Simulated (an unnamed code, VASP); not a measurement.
# Ca3Cl2 in VASP and in the unnamed code

File INCAR:

```
  PREC = Accurate
  ENCUT = 600
  EDIFF = 1E-6
  ISMEAR = 0
  SIGMA = 0.1
  LREAL = F
  LASPH = T
  NELM = 80
  ALGO = Normal
  ISIF = 3
  LWAVE = F
  LCHARG = F
  GGA = PE
  IBRION = 2
  NSW = 90
  EDIFFG = -0.04
```

File KPOINTS:

```
Automatic mesh
0
Gamma
  4 4 4
```

The input POSCAR:

```
Ca3Cl2
1.0
    6.1291885630      0.0000000000      0.0000000000
    0.0000000000      4.0466241737      2.9382009356
    0.0000000000     -4.0466241737      2.9382009356
Ca Cl
3 2
Direct
    0.0000000000      0.3018416561      0.3018416561
    0.5000000000      0.7293577402      0.1880732205
    0.5000000000      0.1880732205      0.7293577402
    0.0000000000      0.5826739629      0.0131772437
    0.0000000000      0.0131772437      0.5826739629
```

Input for the unnamed code:

```yaml
crystal:
  lattice:
    - [6.129188563, 0.0, 0.0]
    - [0.0, 4.0466241737, 2.9382009356]
    - [0.0, -4.0466241737, 2.9382009356]
  atoms:
    - { symbol: Ca, position: [0.0, 0.3018416561, 0.3018416561] }
    - { symbol: Ca, position: [0.5, 0.7293577402, 0.1880732205] }
    - { symbol: Ca, position: [0.5, 0.1880732205, 0.7293577402] }
    - { symbol: Cl, position: [0.0, 0.5826739629, 0.0131772437] }
    - { symbol: Cl, position: [0.0, 0.0131772437, 0.5826739629] }
basis:
  ecutwfc: 420
kpoints:
  mp_grid: { grid: [4, 4, 4] }
hamiltonian:
  xc: pbe
scf:
  occupations: { method: gaussian, width: 0.1 }
  lower_state_search: "off"
output:
  forces: true
  stress: true
  eigenvalues: true
relax:
  adjacent_minimum: "off"
  f_tol: 0.04
  max_steps: 70
  cell: { stress_tol: 0.4 }
```

Alike in both runs: task relaxation of cell and atoms; functional PBE; k mesh 4 × 4 × 4; occupations gaussian, width 0.1 eV; no spin polarisation.

|  | VASP | unnamed code |
| --- | --- | --- |
| version | VASP 6.6.1 | unnamed code |
| potentials or method | VASP PAW PBE potentials, release 64 (Ca_sv, Cl) | scalar-relativistic, plane waves, PAW |
| plane-wave cutoff (eV) | 600 | 420 |
| valence electrons in the cell | 44 | 44 |

|  | VASP | unnamed code | unnamed code less VASP |
| --- | --- | --- | --- |
| gap on the k mesh at the Fermi level, each at its own relaxed structure (eV) | none | none | - |
| relaxed volume (Å³/atom) | 35.48 | 35.51 | +0.031 |
| relaxed length of the cell vector where the two differ most in proportion (Å) | 5.694 | 5.698 | +0.0047 |

A gap of «none» marks a metal or a gap that the smearing closes.

Noted on VASP's run: the volume moved by over 15 %.

How long it took:

- unnamed code: 154 s of wall time on 1 thread of an Arm Neoverse V1, started by `dft run input.yaml --threads 1 --pin off --max-ram 2560MiB --backend cpu --events-out ev --progress --plain --runs-dir out`.

Each time is that of a single run on a shared host, so it is rough. The unnamed code's time covers its whole relaxation, of 16 steps. The unnamed code was a development build. These times show the scale of the cost.
